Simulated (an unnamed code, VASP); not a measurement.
# One calculation of CsCl, two programs

```
Cs Cl
1.0
     4.01992    0.00000    0.00000
     0.00000    4.01992    0.00000
     0.00000    0.00000    4.12300
Cs Cl
1 1
Direct
  0.00000 0.00000 0.00000
  0.50000 0.50000 0.50000
```

Change from the starting cell: strain -0.025 along x and y, +0.000 along z, atoms carried along.

Alike in both runs: task single point; functional PBE; k mesh 6 × 6 × 6; occupations gaussian, width 0.05 eV; no spin polarisation.

|  | VASP | unnamed code |
| --- | --- | --- |
| version | VASP 6.6.1 | unnamed code |
| potentials or method | VASP PAW PBE potentials, release 64 (Cs_sv, Cl), cutoff 500 eV | scalar-relativistic, plane waves, PAW |
| valence electrons in the cell | 16 | 16 |

```csv
,VASP,unnamed code,unnamed code less VASP
gap on the k mesh at the Fermi level (eV),5.27,5.28,+0.011
least direct gap on the mesh (eV),5.27,5.28,+0.011
pressure (GPa),2.1,2.1,-0.04
"traceless stress, the component that is largest in VASP (GPa)",-0.50,-0.50,+0.003
```

Spin-orbit coupling is off throughout.

Run times:

- unnamed code: 2.2 s of wall time on 1 thread of an Arm Neoverse V1, started by `dft run input.yaml --threads 1 --pin off --max-ram 2560MiB --backend cpu --events-out ev --progress --plain --runs-dir out`.

Each run was timed once on a shared host, so it is rough. A time includes anything else that the run computed. The unnamed code was a development build.
